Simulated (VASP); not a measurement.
**S: single point with PBE**

Crystal: S.

```
S
1.0
    -2.31079    2.31079    1.79589
     2.31079   -2.31079    1.79589
     2.31079    2.31079   -1.79589
S
2
Cartesian
  0.0000 0.0000 0.0000
  0.0000 2.3108 0.8979
```

```json
{
  "Program": "VASP 6.6.1",
  "Task": "single point",
  "Functional": "PBE",
  "Potentials or basis": "VASP PAW PBE potentials, release 64 (S)",
  "Cutoff": "500 eV",
  "k mesh": "6 × 6 × 6",
  "Occupations": "gaussian, width 0.1 eV",
  "Spin": "no spin polarisation"
}
```

- Pressure: 0.0 GPa
- Band gap on the k mesh: zero (bands 6 and 7 overlap by 0.23 eV)

Stress tensor (GPa, compression positive):
```
 0.14  0.00  0.00
 0.00  0.14  0.00
 0.00  0.00 -0.16
```

Levels at points of the mesh, in eV from the Fermi level:
```csv
k point,band 4,band 5,band 6,band 7,band 8,band 9
"(0.00, 0.00, 0.00)",-4.73,-1.47,-1.06,1.31,1.31,4.38
"(0.50, 0.00, 0.00)",-5.15,-3.77,-0.46,0.27,1.26,8.00
"(0.50, 0.50, 0.00)",-3.84,-1.41,-1.41,0.67,0.67,5.87
"(0.50, 0.50, 0.50)",-7.29,-2.08,-2.08,3.80,3.80,8.66
```

It took 18 s on 1 thread of Intel Xeon 8259CL, on a shared host, peak memory 0.15 GiB.

Caveat: the k points lie up to 0.37 Å⁻¹ apart.
